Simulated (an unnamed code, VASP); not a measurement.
# Mg2ZnS3 in VASP and in the unnamed code

```
Mg Zn S
1.0
     5.97818   -3.45064    0.00000
     5.97818    3.45064    0.00000
     0.00000    0.00000    6.43373
Mg Zn S
4 2 6
Direct
  0.16634 0.50341 0.50363
  0.49659 0.83366 0.50363
  0.83366 0.49659 0.00363
  0.50341 0.16634 0.00363
  0.83662 0.16338 0.50492
  0.16338 0.83662 0.00492
  0.15596 0.84404 0.37310
  0.51003 0.16683 0.38736
  0.83317 0.48997 0.38736
  0.84404 0.15596 0.87310
  0.16683 0.51003 0.88736
  0.48997 0.83317 0.88736
```

Alike in both runs: functional PBE; k mesh 4 × 4 × 4; no spin polarisation.

The unnamed code relaxed the structure, and its values are those at the end. VASP's run is a single point on that final structure, the one shown.

```csv
,VASP,unnamed code
version,VASP 6.6.1,unnamed code
potentials or method,"VASP PAW PBE potentials, release 64 (Mg, Zn, S)","scalar-relativistic, plane waves, PAW"
plane-wave cutoff (eV),520,420
occupations,"gaussian, width 0.01 eV",fixed
valence electrons in the cell,68,100
```

The unnamed code gave:

```
gap on the k mesh at the Fermi level (eV) : 2.96
least direct gap on the mesh (eV)         : 2.96
pressure (GPa)                            : 0.0
rms of the force components (eV/Å)        : 0.000
```

Problem. Which values does VASP return?

Solution. gap on the k mesh at the Fermi level (eV): 2.96; least direct gap on the mesh (eV): 2.96; pressure (GPa): -0.1; rms of the force components (eV/Å): 0.010.

VASP's potentials hold 68 valence electrons a cell and the unnamed code's 100, so a difference there can come from the potentials and not from the codes.

How long it took:

- unnamed code: 32 s of wall time on 3 threads of an Intel Xeon Platinum 8375C (Ice Lake), started by `dft run input.yaml --threads 3 --pin off --max-ram 7680MiB --backend cpu --events-out ev --progress --plain --runs-dir out`.

Each time is that of a single run on a shared host, so it is rough. The unnamed code's time covers its whole relaxation, of 4 steps. The unnamed code was a development build.
